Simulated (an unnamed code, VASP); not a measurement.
CsCl: VASP beside the unnamed code

File INCAR:

```
ALGO = Normal
EDIFF = 1E-6
ENCUT = 500
GGA = PS
GGA_COMPAT = F
ISIF = 2
ISMEAR = 0
LASPH = T
LCHARG = F
LREAL = F
LWAVE = F
NBANDS = 15
NELM = 120
PREC = Accurate
SIGMA = 0.05
```

The input KPOINTS:

```
k-points
0
Gamma
  6 6 6
```

POSCAR

```
CsCl
1.0
    0.0000000000      3.6504000000      3.2292000000
    3.6504000000      0.0000000000      3.2292000000
    3.6504000000      3.6504000000      0.0000000000
Cs Cl
1 1
Direct
    0.0000000000      0.0000000000      0.0000000000
    0.5000000000      0.5000000000      0.5000000000
```

Input for the unnamed code:

```yaml
crystal:
  lattice:
    - [0.0, 3.6504, 3.2292]
    - [3.6504, 0.0, 3.2292]
    - [3.6504, 3.6504, 0.0]
  atoms:
    - { symbol: Cs, position: [0.0, 0.0, 0.0] }
    - { symbol: Cl, position: [0.5, 0.5, 0.5] }
basis:
  ecutwfc: 420
kpoints:
  mp_grid: { grid: [6, 6, 6] }
hamiltonian:
  xc: pbesol
scf:
  occupations: { method: gaussian, width: 0.05 }
output:
  forces: true
  stress: true
  eigenvalues: true
```

Change from the starting cell: strain +0.040 along x and y, -0.080 along z, atoms carried along.

Alike in both runs: task single point; functional PBEsol; k mesh 6 × 6 × 6; occupations gaussian, width 0.05 eV; no spin polarisation.

```csv
,VASP,unnamed code
version,VASP 6.6.1,unnamed code
potentials or method,"VASP PAW PBE potentials, release 64 (Cs_sv, Cl), cutoff 500 eV","scalar-relativistic, plane waves, PAW"
valence electrons in the cell,16,16
```

|  | VASP | unnamed code | unnamed code less VASP |
| --- | --- | --- | --- |
| gap on the k mesh at the Fermi level (eV) | 4.42 | 4.43 | +0.012 |
| least direct gap on the mesh (eV) | 4.48 | 4.50 | +0.019 |
| pressure (GPa) | 0.1 | 0.1 | -0.02 |
| traceless stress, the component that is largest in VASP (GPa) | 2.57 | 2.49 | -0.078 |

VASP's potentials were made for PBE, not for PBEsol.

Neither program's run includes spin-orbit coupling.
